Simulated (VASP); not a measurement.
Bi: relaxation of shape and atoms at fixed volume with PBEsol

Bi:

```
Bi
1.0
     4.22441    0.00000    0.00000
    -2.11220    3.65844    0.00000
     0.00000    0.00000    4.17462
Bi
2
Direct
  0.33333 0.66667 0.25000
  0.66667 0.33333 0.75000
```

This isn't the form of Bi at room conditions, which is rhombohedral.

```yaml
Program: VASP 6.6.1
Task: relaxation of shape and atoms at fixed volume
Functional: PBEsol
Potentials_or_basis: VASP PAW PBE potentials, release 64 (Bi_d)
Cutoff: 600 eV
k_mesh: 12 × 12 × 10
Occupations: gaussian, width 0.1 eV
Spin: no spin polarisation
Dipole_correction: no
Further_INCAR_settings: ALGO = Fast; EDIFF = 1e-06; IBRION = 2; EDIFFG = -0.01; NSW = 50; ISIF = 4
```

```json
{
  "Energy gained by relaxing": "0.6 meV/atom",
  "Ionic steps": "3",
  "Pressure after relaxing": "1.6 GPa",
  "Band gap on the k mesh": "zero (bands 15 and 16 overlap by 3.15 eV)"
}
```

The path:
```csv
step,energy change (eV),largest force (eV/Å),pressure (GPa),volume (Å³)
1,0.0000,0.0000,1.72,64.52
2,-0.0008,0.0000,1.64,64.52
3,-0.0011,0.0000,1.55,64.52
```

Final structure:
```
Bi
1.0
     4.20704    0.00000    0.00000
    -2.10352    3.64340    0.00000
     0.00000    0.00000    4.20916
Bi
2
Cartesian
  0.0000 2.4289 1.0523
  2.1035 1.2145 3.1569
```

Levels at points of the mesh, in eV from the Fermi level:
```tsv
k point	band 13	band 14	band 15	band 16	band 17	band 18
(0.00, 0.00, 0.00)	-2.81	-0.80	-0.80	2.40	2.40	3.62
(0.50, 0.00, 0.00)	-2.60	-2.54	-0.69	1.09	1.48	3.73
(0.00, 0.00, 0.50)	0.45	0.45	1.06	1.06	1.06	1.06
(0.50, 0.00, 0.50)	-4.68	-4.68	-0.03	-0.03	2.13	2.13
```

Run time: 10 min on 1 thread of Intel Xeon 8259CL, on a shared host, peak memory 0.31 GiB.

Caveat: the PAW data sets were made with another functional, which shifts forces and pressure a little; spin-orbit coupling is left out, which moves the levels of the heavy elements.
